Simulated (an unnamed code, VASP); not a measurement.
## SiSeS: VASP beside the unnamed code

```
Si S Se
1.0
     3.39239    0.00000    0.00000
    -1.69620    2.93790    0.00000
     0.00000    0.00000   29.17166
Si S Se
1 1 1
Cartesian
  0.0000 0.0000 9.0491
  0.0000 1.9586 10.3404
  1.6962 0.9793 7.6105
```

Alike in both runs: task single point; functional LDA; k mesh 12 × 12 × 1; no spin polarisation.

```csv
,VASP,unnamed code
version,VASP 6.6.1,unnamed code
potentials or method,"VASP PAW LDA potentials, release 64 (Si, S, Se)","plane waves, PAW"
plane-wave cutoff (eV),520,420
occupations,"gaussian, width 0.01 eV",fixed
valence electrons in the cell,16,26
```

The unnamed code gave:

```
gap on the k mesh at the Fermi level (eV) : 0.63
rms of the force components (eV/Å)        : 0.055
```

Q: Which values does VASP return?

A: gap on the k mesh at the Fermi level (eV): 0.63; rms of the force components (eV/Å): 0.052.

LDA's correlation is that of Perdew and Zunger in VASP and of Perdew and Wang (1992) in the unnamed code. Atom by atom the forces differ by 0.019 eV/Å (rms over components). VASP's potentials hold 16 valence electrons a cell and the unnamed code's 26, so a difference there can come from the potentials and not from the codes.

Cost of the runs:

|  | VASP | unnamed code |
| --- | --- | --- |
| wall time | not given | 4 s |
| run on | 1 core | 4 threads |
| processor | Intel Xeon 6975P-C (Granite Rapids) | Arm Neoverse V1 |
| launch command | `mpirun -np 1 vasp_std > vasp.out` | `dft run input.yaml --threads 4 --pin off --max-ram 5529MiB --backend cpu --events-out ev --progress --plain --runs-dir out` |

Each time is that of a single run on a host shared with other jobs, which can slow it. A time includes anything else that the run computed. The unnamed code was a development build.
